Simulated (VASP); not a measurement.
# CmSe (Fm-3m) in VASP: single point with PBE

Aim: the single point of CmSe with PBE.

Everything below comes from runs of VASP 6.6.1. Logs are shortened: lines on timing, memory, paths and dates and some standing lists are left out, and cuts for length are marked.

## (1) The cell of the first run

The structure is cubic, space group Fm-3m (No. 225). Conventional cell: a = 6.077 Å, b = 6.077 Å, c = 6.077 Å, α = 90.00°, β = 90.00°, γ = 90.00°. Within 4.0 Å of Cm (site symmetry m-3m) lie 6 Se at 3.04 Å. Se (site symmetry m-3m) has 6 Cm at 3.04 Å within 4.0 Å.

## (2) Single point, PBE, collinear spin

INCAR reads:

```
ALGO     = Normal         # electronic algorithm
EDIFF    = 1E-7           # SCF threshold, eV
ENCUT    = 520            # plane-wave cutoff, eV
GGA      = PE             # functional
ISIF     = 2              # what is computed and relaxed
ISMEAR   = 0              # smearing method
ISPIN    = 2              # spin polarisation
LASPH    = True           # aspherical terms in the spheres
LCHARG   = False          # write CHGCAR
LMAXMIX  = 6              # l up to which the mixer works
LORBIT   = 11             # projections on sites
LREAL    = False          # projectors in reciprocal space
LWAVE    = False          # write WAVECAR
MAGMOM   = 7 0            # initial moments
NBANDS   = 23             # bands
NELM     = 150            # most SCF steps
PREC     = Accurate       # precision mode
SIGMA    = 0.05           # smearing width, eV
```

KPOINTS reads:

```
k-points
0
Gamma
  6 6 6
```

POSCAR reads:

```
CmSe
1.0
    0.0000000000      3.0382997042      3.0382997042
    3.0382997042      0.0000000000      3.0382997042
    3.0382997042      3.0382997042      0.0000000000
Cm Se
1 1
Direct
    0.5000000000      0.5000000000      0.5000000000
    0.0000000000      0.0000000000      0.0000000000
```

Potentials or basis: VASP PAW PBE potentials, release 64 (Cm, Se).

Started as:

```sh
$ cat potpaw_PBE.64/Cm/POTCAR potpaw_PBE.64/Se/POTCAR > POTCAR
$ mpirun -np 1 vasp_std > vasp.out
```

OUTCAR:

```text
EDIFF = 1E-7
   ENCUT = 520
   GGA = PE
   ISIF = 2
   ISMEAR = 0
   ISPIN = 2
   LASPH = True
   LORBIT = 11
   LREAL = False
   NELM = 150
   PREC = Accurate

 ion  position               nearest neighbor table
   1  0.500  0.500  0.500-   2 3.04   2 3.04   2 3.04   2 3.04   2 3.04   2 3.04
   2  0.000  0.000  0.000-   1 3.04   1 3.04   1 3.04   1 3.04   1 3.04   1 3.04

  LATTYP: Found a face centered cubic cell.
 ALAT       =     6.0765994084

  Lattice vectors:

 A1 = (   0.0000000000,   3.0382997042,   3.0382997042)
 A2 = (   3.0382997042,   0.0000000000,   3.0382997042)
 A3 = (   3.0382997042,   3.0382997042,   0.0000000000)

Analysis of symmetry for initial positions (statically):
=====================================================================
 Subroutine PRICEL returns:
 Original cell was already a primitive cell.

 Routine SETGRP: Setting up the symmetry group for a
 face centered cubic supercell.

 Subroutine GETGRP returns: Found 48 space group operations
 (whereof 48 operations were pure point group operations)
 out of a pool of 48 trial point group operations.

The static configuration has the point symmetry O_h .

Analysis of symmetry for dynamics (positions and initial velocities):
=====================================================================
 Subroutine PRICEL returns:
 Original cell was already a primitive cell.

 Routine SETGRP: Setting up the symmetry group for a
 face centered cubic supercell.

 Subroutine GETGRP returns: Found 48 space group operations
 (whereof 48 operations were pure point group operations)
 out of a pool of 48 trial point group operations.

The dynamic configuration has the point symmetry O_h .

Analysis of structural, dynamic, and magnetic symmetry:
=====================================================================
 Subroutine PRICEL returns:
 Original cell was already a primitive cell.

 Routine SETGRP: Setting up the symmetry group for a
 face centered cubic supercell.

 Subroutine GETGRP returns: Found 48 space group operations
 (whereof 48 operations were pure point group operations)
 out of a pool of 48 trial point group operations.

The overall configuration has the point symmetry O_h .

 Subroutine INISYM returns: Found 48 space group operations
 (whereof 48 operations are pure point group operations),
 and found     1 'primitive' translations

----------------------------------------------------------------------------------------

                                     Primitive cell

  volume of cell :      56.0947

  direct lattice vectors                    reciprocal lattice vectors
     0.000000000  3.038299704  3.038299704    -0.164565727  0.164565727  0.164565727
     3.038299704  0.000000000  3.038299704     0.164565727 -0.164565727  0.164565727
     3.038299704  3.038299704  0.000000000     0.164565727  0.164565727 -0.164565727

  length of vectors
     4.296804648  4.296804648  4.296804648     0.285036201  0.285036201  0.285036201

  position of ions in fractional coordinates (direct lattice)
     0.500000000  0.500000000  0.500000000
     0.000000000  0.000000000  0.000000000

  ion indices of the primitive-cell ions
   primitive index   ion index
                 1           1
                 2           2

----------------------------------------------------------------------------------------

 KPOINTS: k-points

Automatic generation of k-mesh.
 Grid dimensions read from file:
 generate k-points for:    6    6    6

 Generating k-lattice:

  Cartesian coordinates                     Fractional coordinates (reciprocal lattice)
    -0.027427621  0.027427621  0.027427621     0.166666667  0.000000000  0.000000000
     0.027427621 -0.027427621  0.027427621     0.000000000  0.166666667  0.000000000
     0.027427621  0.027427621 -0.027427621     0.000000000  0.000000000  0.166666667

  Length of vectors
     0.047506033  0.047506033  0.047506033

  Shift w.r.t. Gamma in fractional coordinates (k-lattice)
     0.000000000  0.000000000  0.000000000

 Subroutine IBZKPT returns following result:
 ===========================================

 Found     16 irreducible k-points:

 Following reciprocal coordinates:
            Coordinates               Weight
  0.000000  0.000000  0.000000      1.000000
  0.166667  0.000000  0.000000      8.000000
  0.333333  0.000000  0.000000      8.000000
  0.500000  0.000000  0.000000      4.000000
  0.166667  0.166667  0.000000      6.000000
  0.333333  0.166667  0.000000     24.000000
[... 8 lines left out ...]
 -0.333333  0.333333  0.166667     24.000000
 -0.333333  0.500000  0.166667     12.000000
   k-points           NKPTS =     16   k-points in BZ     NKDIM =     16   number of bands    NBANDS=     23
   number of dos      NEDOS =    301   number of ions     NIONS =      2
   total plane-waves  NPLWV =  32768
   dimension x,y,z NGX =    32 NGY =   32 NGZ =   32
   dimension x,y,z NGXF=    64 NGYF=   64 NGZF=   64
   ions per type =               1   1
   NGX,Y,Z   is equivalent  to a cutoff of  12.38, 12.38, 12.38 a.u.
   NGXF,Y,Z  is equivalent  to a cutoff of  24.76, 24.76, 24.76 a.u.
 SYSTEM =  unknown system
   PREC   = accura    normal or accurate (medium, high low for compatibility)
   ISTART =      0    job   : 0-new  1-cont  2-samecut
   ICHARG =      2    charge: 1-file 2-atom 10-const
   ISPIN  =      2    spin polarized calculation?
   LNONCOLLINEAR =      F non collinear calculations
   LSORBIT =      F    spin-orbit coupling
   LASPH  =      T    aspherical Exc in radial PAW
   ENCUT  =  520.0 eV  38.22 Ry    6.18 a.u.   7.99  7.99  7.99*2*pi/ulx,y,z
   NELM   =    150;   NELMIN=  2; NELMDL= -5     # of ELM steps
   EDIFF  = 0.1E-06   stopping-criterion for ELM
   LREAL  =      F    real-space projection
   EDIFFG = 0.1E-05   stopping-criterion for IOM
   NSW    =      0    number of steps for IOM
   IBRION =     -1    ionic relax: 0-MD 1-quasi-New 2-CG
   NFREE  =      0    steps in history (QN), initial steepest desc. (CG)
   ISIF   =      2    stress and relaxation
   ISYM   =      2    0-nonsym 1-usesym 2-fastsym
   POTIM  = 0.5000    time-step for ionic-motion
   TEBEG  =    0.0;   TEEND  =   0.0 temperature during run
   PSTRESS=    0.0 pullay stress
   NELECT =      24.0000    total number of electrons
   NUPDOWN=      -1.0000    fix difference up-down
   EMIN   =  10.00;   EMAX   =-10.00  energy-range for DOS
[... 5 lines left out ...]
     AMIX     =   0.40;   BMIX     =  1.00
     AMIX_MAG =   1.60;   BMIX_MAG =  1.00
  volume/ion in A,a.u.               =      28.05       189.27
  Fermi-wavevector in a.u.,A,eV,Ry     =   1.233591  2.331150 20.704632  1.521748
  Thomas-Fermi vector in A             =   2.368315
   LORBIT       =     11    0 simple, 1 ext, 2 COOP (PROOUT), +10 PAW based schemes
   GGA     = PE    functional components
   LHFCALC =     F    Hartree Fock is set to
   AEXX    =    0.0000 exact exchange contribution
   IVDW    =     0    specifies the selected vdW correction
   LEPSILON=     F    determine dielectric tensor
   LRPA    =     F    only Hartree local field effects (RPA)
 spin polarized calculation
 Gauss-broadening in eV      SIGMA  =   0.05
  energy-cutoff  :      520.00
  volume of cell :       56.09
 maximum number of plane-waves:      1527
   NGX = 15   NGY = 15   NGZ = 15

 number of electron      24.0000003 magnetization       6.7245647

 Free energy of the ion-electron system (eV)
  ---------------------------------------------------
  ext. energy  EPLUGINS =         0.00000000
  ---------------------------------------------------
  free energy    TOTEN  =       -24.34085330 eV

  energy without entropy =      -24.33709109  energy(sigma->0) =      -24.33897220

 E-fermi :   7.9426     XC(G=0): -10.1510

 val. band max:        7.9179661586   @ k =   0.1667   0.0000   0.0000
 cond. band min:       7.9521647005   @ k =   0.5000   0.1667   0.0000
 fundamental gap:      0.0341985419
 Fermi energy:         7.9426263007

 spin component 1

 k-point     1 :       0.0000    0.0000    0.0000
  band No.  band energies     occupation
      1     -44.6515      1.00000
      2     -14.5117      1.00000
      3     -14.5117      1.00000
      4     -14.5117      1.00000
      5      -6.6134      1.00000
      6       3.7827      1.00000
[... 15 lines left out ...]
     22      14.6230      0.00000
     23      20.7060      0.00000
[... 366 lines left out ...]
  band No.  band energies     occupation
      1     -44.6467      1.00000
      2     -14.6800      1.00000
      3     -14.6213      1.00000
      4     -14.6047      1.00000
      5      -6.0051      1.00000
      6       3.1261      1.00000
[... 15 lines left out ...]
     22      15.2415      0.00000
     23      16.8365      0.00000
 Fermi energy:         7.9426263007

 spin component 2

 k-point     1 :       0.0000    0.0000    0.0000
  band No.  band energies     occupation
      1     -41.0449      1.00000
      2     -11.8986      1.00000
      3     -11.8986      1.00000
      4     -11.8986      1.00000
      5      -6.6037      1.00000
      6       4.7385      1.00000
[... 15 lines left out ...]
     22      14.9505      0.00000
     23      21.5391      0.00000
[... 367 lines left out ...]
      1     -41.0381      1.00000
      2     -12.1343      1.00000
      3     -12.0512      1.00000
      4     -12.0421      1.00000
      5      -5.9876      1.00000
      6       3.4655      1.00000
[... 15 lines left out ...]
     22      15.9066      0.00000
     23      17.5831      0.00000

------------------------ aborting loop because EDIFF is reached ----------------------------------------

  FORCE on cell =-STRESS in cart. coord.  units (eV):
  Direction    XX          YY          ZZ          XY          YZ          ZX
  --------------------------------------------------------------------------------------
  -------------------------------------------------------------------------------------
  Total       -2.1007476     -2.1007476     -2.1007476     -0.0000000     -0.0000000      0.0000000
  in kB      -60.0015720    -60.0015720    -60.0015720     -0.0000000     -0.0000000      0.0000000
  external PRESSURE =     -60.0015720 kB  Pullay stress =       0.0000000 kB

 VOLUME and BASIS-vectors are now :
 -----------------------------------------------------------------------------
  energy-cutoff  :      520.00
  volume of cell :       56.09
      direct lattice vectors                 reciprocal lattice vectors
     0.000000000  3.038299704  3.038299704    -0.164565727  0.164565727  0.164565727
     3.038299704  0.000000000  3.038299704     0.164565727 -0.164565727  0.164565727
     3.038299704  3.038299704  0.000000000     0.164565727  0.164565727 -0.164565727

 POSITION                                       TOTAL-FORCE (eV/Angst)
 -----------------------------------------------------------------------------------
      3.03830      3.03830      3.03830         0.000000     -0.000000     -0.000000
      0.00000      0.00000      0.00000        -0.000000      0.000000      0.000000
 -----------------------------------------------------------------------------------
    total drift:                               -0.000000     -0.000000      0.000000

  FREE ENERGIE OF THE ION-ELECTRON SYSTEM (eV)
  ---------------------------------------------------
  free  energy   TOTEN  =       -24.3408533032 eV

  energy  without entropy=      -24.3370910908  energy(sigma->0) =      -24.33897220

 total charge

# of ion       s       p       d       f       tot
--------------------------------------------------
    1        2.121   6.247   0.618   7.158  16.143
    2        1.435   2.404   0.035   0.000   3.873
--------------------------------------------------
tot          3.555   8.651   0.653   7.158  20.017

 magnetization (x)

# of ion       s       p       d       f       tot
--------------------------------------------------
    1        0.019  -0.121   0.098   6.530   6.525
    2       -0.003  -0.043   0.003   0.000  -0.043
--------------------------------------------------
tot          0.016  -0.165   0.100   6.530   6.482
```

Wall time 2.2 min (1 thread of Intel Xeon Platinum 8375C at 2.90GHz (Ice Lake), shared host); peak memory 0.23 GiB.

Results:

```
Free energy                                           : -24.3409 eV
Pressure                                              : -6.0 GPa
Net moment                                            : 6.72 μB per cell
Site moments                                          : Cm +6.53; Se -0.04 μB
Valence electrons inside the program's atomic spheres : Cm 16.14; Se 3.87
```

Levels at points of the mesh, in eV from the Fermi level:
Spin up:
| k point | band 12 | band 13 | band 14 | band 15 | band 16 | band 17 | band 18 | band 19 |
| --- | --- | --- | --- | --- | --- | --- | --- | --- |
| (0.00, 0.00, 0.00) | -3.13 | -1.66 | -1.66 | -1.66 | -0.68 | 0.01 | 0.01 | 0.01 |
| (0.50, 0.00, 0.00) | -3.20 | -3.20 | -3.13 | -3.10 | 2.33 | 2.34 | 2.54 | 2.54 |
| (0.50, 0.50, 0.00) | -3.22 | -3.10 | -2.28 | -2.28 | -1.78 | 0.98 | 1.99 | 3.40 |
Spin down:
```tsv
k point	band 5	band 6	band 7	band 8	band 9	band 10	band 11	band 12	band 13	band 14
(0.00, 0.00, 0.00)	-14.55	-3.20	-3.20	-3.20	-0.22	0.15	0.72	0.72	0.72	0.82
(0.50, 0.00, 0.00)	-13.51	-6.18	-4.32	-4.32	0.06	0.34	0.34	0.53	0.53	0.59
(0.50, 0.50, 0.00)	-14.11	-4.32	-3.51	-3.51	-1.22	0.41	0.46	0.52	0.52	0.56
```

Caveat: the magnetic or orbital state may not be the lowest; the cell stands under tension; spin-orbit coupling is left out, which moves the levels of the heavy elements.
